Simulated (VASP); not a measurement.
A run of VASP 6.6.1 is set up as follows.

Contents of INCAR:

```
PREC = Accurate
ENCUT = 450
EDIFF = 1E-7
ISMEAR = 0
SIGMA = 0.05
LREAL = F
LASPH = T
NELM = 120
ALGO = Normal
ISIF = 2
LWAVE = F
LCHARG = F
LDIPOL = T
IDIPOL = 3
DIPOL = 0.5 0.5 0.500
GGA = PE
IVDW = 12
IBRION = 2
NSW = 60
EDIFFG = -0.04
GGA_COMPAT = F
NELMIN = 4
NELMDL = -8
```

The input KPOINTS:

```
regular mesh
0
Gamma
  9 9 1
```

POSCAR

```
AlAs
1.0
    4.0368236370      0.0000000000      0.0000000000
   -2.0184118185      3.4959918203      0.0000000000
    0.0000000000      0.0000000000     17.4647196979
Al As
1 1
Direct
    0.3333333333      0.6666666667      0.5133045278
    0.6666666667      0.3333333333      0.4866954722
```

Potentials or basis: VASP PAW PBE potentials, release 64 (Al, As).

Launch:

```sh
$ cat potpaw_PBE.64/Al/POTCAR potpaw_PBE.64/As/POTCAR > POTCAR
$ mpirun -np 1 vasp_std > vasp.out
```

(1) Estimate the band gap on the k mesh.

(2) What does it give for the dispersion energy per atom?

## Answers

(1) 1.81 eV (least direct gap 2.14 eV).

(2) -0.132 eV.

Caveat: the relaxation stopped at its first step, so nothing moved.

The PBE+D3(BJ) relaxation behind this (2 atoms in its input) took 29 s of wall time on one MPI rank of Intel Xeon (Emerald Rapids). The host was shared with other jobs.
